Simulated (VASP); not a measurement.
# TaN in VASP: single point with PBE

Aim: the single point of TaN with PBE.

All numbers are computed with VASP 6.6.1; they aren't measurements. Logs are shortened: lines on timing, memory, paths and dates and some standing lists are left out, and cuts for length are marked.

## 1. The cell of the first run

The cell holds a slab with vacuum, 10 atoms: a = 3.125 Å, b = 3.125 Å, c = 24.680 Å, α = 90.00°, β = 90.00°, γ = 90.00°.

## 2. Single point, PBE

INCAR reads:

```
SYSTEM = TaN
PREC     = Accurate       ! precision mode
ENCUT    = 520            ! plane-wave cutoff, eV
EDIFF    = 1E-6           ! SCF threshold, eV
ISMEAR   = 0              ! smearing method
SIGMA    = 0.05           ! smearing width, eV
LREAL    = .FALSE.        ! projectors in reciprocal space
LASPH    = .TRUE.         ! aspherical terms in the spheres
NELM     = 120            ! most SCF steps
ALGO     = Normal         ! electronic algorithm
ISIF     = 2              ! what is computed and relaxed
LWAVE    = .FALSE.        ! write WAVECAR
LCHARG   = .FALSE.        ! write CHGCAR
LDIPOL   = .TRUE.       
IDIPOL   = 3            
DIPOL    = 0.5 0.5 0.500
GGA      = PE             ! functional
NBANDS   = 51             ! bands
GGA_COMPAT= .FALSE.      
NELMDL   = -8
```

KPOINTS reads:

```
Automatic mesh
0
G
  12 12 1
  0 0 0
```

POSCAR reads:

```
TaN
1.0
    3.1254115346      0.0000000000      0.0000000000
    0.0000000000      3.1254115346      0.0000000000
    0.0000000000      0.0000000000     24.6800000000
Ta N
5 5
Direct
    0.0000000000      0.0000000000      0.3287101805
    0.5000000000      0.5000000000      0.4091627214
    0.0000000000      0.0000000000      0.5000000177
    0.5000000000      0.5000000000      0.5908372649
    0.0000000000      0.0000000000      0.6712898148
    0.5000000000      0.5000000000      0.3139920047
    0.0000000000      0.0000000000      0.4123512353
    0.5000000000      0.5000000000      0.4999999935
    0.0000000000      0.0000000000      0.5876487762
    0.5000000000      0.5000000000      0.6860079911
```

Potentials or basis: VASP PAW PBE potentials, release 64 (Ta_pv, N).

Started as:

```console
> cat potpaw_PBE.64/Ta_pv/POTCAR potpaw_PBE.64/N/POTCAR > POTCAR
> mpirun -np 1 vasp_std > vasp.out
```

OUTCAR:

```text
SYSTEM = TaN
   PREC = Accurate
   ENCUT = 520
   EDIFF = 1E-6
   ISMEAR = 0
   LREAL = .FALSE.
   LASPH = .TRUE.
   NELM = 120
   ISIF = 2
   GGA = PE
   NELMDL = -8

 ion  position               nearest neighbor table
   1  0.000  0.000  0.329-   7 2.06   6 2.24   6 2.24   6 2.24   6 2.24   2 2.97   2 2.97   2 2.97
                             2 2.97
   2  0.500  0.500  0.409-   7 2.21   7 2.21   7 2.21   7 2.21   8 2.24   6 2.35   1 2.97   1 2.97
                             1 2.97   1 2.97   3 3.15   3 3.15   3 3.15   3 3.15
   3  0.000  0.000  0.500-   9 2.16   7 2.16   8 2.21   8 2.21   8 2.21   8 2.21   4 3.15   4 3.15
                             4 3.15   4 3.15   2 3.15   2 3.15   2 3.15   2 3.15
   4  0.500  0.500  0.591-   9 2.21   9 2.21   9 2.21   9 2.21   8 2.24  10 2.35   5 2.97   5 2.97
                             5 2.97   5 2.97   3 3.15   3 3.15   3 3.15   3 3.15
   5  0.000  0.000  0.671-   9 2.06  10 2.24  10 2.24  10 2.24  10 2.24   4 2.97   4 2.97   4 2.97
                             4 2.97
   6  0.500  0.500  0.314-   1 2.24   1 2.24   1 2.24   1 2.24   2 2.35
   7  0.000  0.000  0.412-   1 2.06   3 2.16   2 2.21   2 2.21   2 2.21   2 2.21
   8  0.500  0.500  0.500-   3 2.21   3 2.21   3 2.21   3 2.21   4 2.24   2 2.24
   9  0.000  0.000  0.588-   5 2.06   3 2.16   4 2.21   4 2.21   4 2.21   4 2.21
  10  0.500  0.500  0.686-   5 2.24   5 2.24   5 2.24   5 2.24   4 2.35

  LATTYP: Found a simple tetragonal cell.
 ALAT       =     3.1254115346
 C/A-ratio  =     7.8965600935

  Lattice vectors:

 A1 = (   3.1254115346,   0.0000000000,   0.0000000000)
 A2 = (   0.0000000000,   3.1254115346,   0.0000000000)
 A3 = (   0.0000000000,   0.0000000000,  24.6800000000)

Analysis of symmetry for initial positions (statically):
=====================================================================
 Subroutine PRICEL returns:
 Original cell was already a primitive cell.

 Routine SETGRP: Setting up the symmetry group for a
 simple tetragonal supercell.

 Subroutine GETGRP returns: Found 16 space group operations
 (whereof 16 operations were pure point group operations)
 out of a pool of 16 trial point group operations.

The static configuration has the point symmetry D_4h.

Analysis of symmetry for dynamics (positions and initial velocities):
=====================================================================
 Subroutine PRICEL returns:
 Original cell was already a primitive cell.

 Routine SETGRP: Setting up the symmetry group for a
 simple tetragonal supercell.

 Subroutine GETGRP returns: Found 16 space group operations
 (whereof 16 operations were pure point group operations)
[... 138 lines left out ...]
     AMIX_MAG =   1.60;   BMIX_MAG =  1.00
  volume/ion in A,a.u.               =      24.11       162.69
  Fermi-wavevector in a.u.,A,eV,Ry     =   1.133405  2.141824 17.478125  1.284606
  Thomas-Fermi vector in A             =   2.270107
   LORBIT       =      0    0 simple, 1 ext, 2 COOP (PROOUT), +10 PAW based schemes
   GGA     = PE    functional components
   LHFCALC =     F    Hartree Fock is set to
   AEXX    =    0.0000 exact exchange contribution
   IVDW    =     0    specifies the selected vdW correction
   LEPSILON=     F    determine dielectric tensor
   LRPA    =     F    only Hartree local field effects (RPA)
 non-spin polarized calculation
 Gauss-broadening in eV      SIGMA  =   0.05
  energy-cutoff  :      520.00
  volume of cell :      241.08
 maximum number of plane-waves:      6552
 NGX is ok and might be reduce to    24
   NGX = 11   NGY = 11   NGZ = 91

 dipolmoment           0.000000      0.000000     -0.000000 electrons x Angstroem

 number of electron      80.0000002 magnetization

 dipolmoment           0.000000      0.000000      0.000000 electrons x Angstroem

 Free energy of the ion-electron system (eV)
  ---------------------------------------------------
  ext. energy  EPLUGINS =         0.00000000
  ---------------------------------------------------
  free energy    TOTEN  =      -107.79922237 eV

  energy without entropy =     -107.79295115  energy(sigma->0) =     -107.79608676

 E-fermi :   2.4731     XC(G=0):  -6.7238

 val. band max:        2.4715021949   @ k =   0.5000   0.5000   0.0000
 cond. band min:       2.4985290324   @ k =   0.4167   0.3333   0.0000
 fundamental gap:      0.0270268375
 Fermi energy:         2.4730582758

 k-point     1 :       0.0000    0.0000    0.0000
  band No.  band energies     occupation
      1     -34.1098      2.00000
      2     -33.7755      2.00000
      3     -33.7516      2.00000
      4     -33.7002      2.00000
      5     -33.7002      2.00000
      6     -33.4004      2.00000
[... 1285 lines left out ...]
     50       5.6212      0.00000
     51       5.6740      0.00000

 [... further k-points ...]

------------------------ aborting loop because EDIFF is reached ----------------------------------------

 vacuum level on the upper side and lower side of the slab       (xc-potential included)        -0.153        -0.153

  FORCE on cell =-STRESS in cart. coord.  units (eV):
  Direction    XX          YY          ZZ          XY          YZ          ZX
  --------------------------------------------------------------------------------------
  -------------------------------------------------------------------------------------
  Total       -6.3920925     -6.3920925      0.4233831      0.0000000      0.0000000     -0.0000000
  in kB      -42.4809337    -42.4809337      2.8137437      0.0000000      0.0000000     -0.0000000
  external PRESSURE =     -27.3827079 kB  Pullay stress =       0.0000000 kB

 VOLUME and BASIS-vectors are now :
 -----------------------------------------------------------------------------
  energy-cutoff  :      520.00
  volume of cell :      241.08
      direct lattice vectors                 reciprocal lattice vectors
     3.125411535  0.000000000  0.000000000     0.319957864  0.000000000  0.000000000
     0.000000000  3.125411535  0.000000000     0.000000000  0.319957864  0.000000000
     0.000000000  0.000000000 24.680000000     0.000000000  0.000000000  0.040518639

 POSITION                                       TOTAL-FORCE (eV/Angst)
 -----------------------------------------------------------------------------------
      0.00000      0.00000      8.11257        -0.000000      0.000000     -0.045674
      1.56271      1.56271     10.09814         0.000000      0.000000     -0.002039
      0.00000      0.00000     12.34000         0.000000      0.000000      0.000000
      1.56271      1.56271     14.58186         0.000000      0.000000      0.002039
      0.00000      0.00000     16.56743         0.000000      0.000000      0.045674
      1.56271      1.56271      7.74932         0.000000     -0.000000     -0.018679
      0.00000      0.00000     10.17683         0.000000      0.000000      0.010558
      1.56271      1.56271     12.34000         0.000000      0.000000      0.000000
      0.00000      0.00000     14.50317         0.000000      0.000000     -0.010558
      1.56271      1.56271     16.93068        -0.000000     -0.000000      0.018679
 -----------------------------------------------------------------------------------
    total drift:                                0.000000     -0.000000      0.000019

  FREE ENERGIE OF THE ION-ELECTRON SYSTEM (eV)
  ---------------------------------------------------
  free  energy   TOTEN  =      -107.7992223652 eV

  energy  without entropy=     -107.7929511475  energy(sigma->0) =     -107.79608676

 vacuum level on the upper side and lower side of the slab         5.397         5.397
```

OSZICAR:

```text
N       E                     dE             d eps       ncg     rms          rms(c)
DAV:   1     0.773447439266E+03    0.77345E+03   -0.44246E+04  3272   0.146E+03
DAV:   2    -0.630887467905E+02   -0.83654E+03   -0.81229E+03  3431   0.416E+02
DAV:   3    -0.121052352285E+03   -0.57964E+02   -0.56740E+02  3517   0.102E+02
[... 22 lines left out ...]
DAV:  26    -0.107799198873E+03   -0.42279E-04   -0.73017E-06  2663   0.512E-03    0.171E-03
DAV:  27    -0.107799216413E+03   -0.17540E-04   -0.28510E-06  2501   0.264E-03    0.731E-04
DAV:  28    -0.107799220260E+03   -0.38467E-05   -0.28441E-07  2303   0.122E-03    0.258E-04
DAV:  29    -0.107799222161E+03   -0.19012E-05   -0.18421E-07  2157   0.841E-04    0.104E-04
DAV:  30    -0.107799222365E+03   -0.20402E-06   -0.32074E-08  2104   0.397E-04
   1 F= -.10779922E+03 E0= -.10779609E+03  d E =-.627122E-02
```

stdout:

```text
POSCAR found type information on POSCAR TaN
 POSCAR found :  2 types and      10 ions
 scaLAPACK will be used
 LDA part: xc-table for (Slater+PW92), standard interpolation
 POSCAR, INCAR and KPOINTS ok, starting setup
 FFT: planning ... GRIDC
 FFT: planning ... GRID_SOFT
 FFT: planning ... GRID
 WAVECAR not read
 entering main loop
```

Wall time 13 min (1 thread of AMD EPYC 7R43 (Zen 3), shared host); peak memory 0.46 GiB.

Results:

```yaml
Free_energy: -107.7992 eV
Largest_force: 0.046 eV/Å
Band_gap_on_the_k_mesh: zero (bands 40 and 41 overlap by 2.60 eV)
```

Forces on the atoms (eV/Å):
```
Ta   0.000  0.000 -0.046
Ta   0.000  0.000 -0.002
Ta   0.000  0.000  0.000
Ta   0.000  0.000  0.002
Ta   0.000  0.000  0.046
N    0.000  0.000 -0.019
N    0.000  0.000  0.011
N    0.000  0.000  0.000
N    0.000  0.000 -0.011
N    0.000  0.000  0.019
```

Caveat: spin-orbit coupling is left out, which moves the levels of the heavy elements.

The gap in the log of VASP goes by the Fermi energy; the results here count the filled bands.